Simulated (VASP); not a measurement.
I, 4 atoms in the cell. It takes space group Cmce (No. 64, orthorhombic). The conventional cell has a = 7.272 Å, b = 4.493 Å, c = 9.648 Å, α = 90.00°, β = 90.00°, γ = 90.00°. I (site symmetry m) has 4 I at 2.81 to 3.79 Å within 3.8 Å. 

```yaml
Program: VASP 6.6.1
Task: single point
Functional: PBE
Dispersion: D4
Potentials_or_basis: VASP PAW PBE potentials, release 64 (I)
Cutoff: 520 eV
k_mesh: 6 × 6 × 2
Occupations: gaussian, width 0.01 eV
Spin: no spin polarisation
Dipole_correction: no
Further_INCAR_settings: ALGO = Normal; EDIFF = 1e-06; NBANDS = 22
```

Potentials or basis: VASP PAW PBE potentials, release 64 (I).

Launch:

```bash
$ cat potpaw_PBE.64/I/POTCAR > POTCAR
$ mpirun -np 1 vasp_std > vasp.out
```

Hardware: 1 thread of Oxide Virtual Turin-like Processor, on a shared host.

Estimate the wall time of this run.

Run time: 110 s on 1 thread of Oxide Virtual Turin-like Processor (shared host), peak memory 0.23 GiB. Counts: scf iterations 13, k points 26.
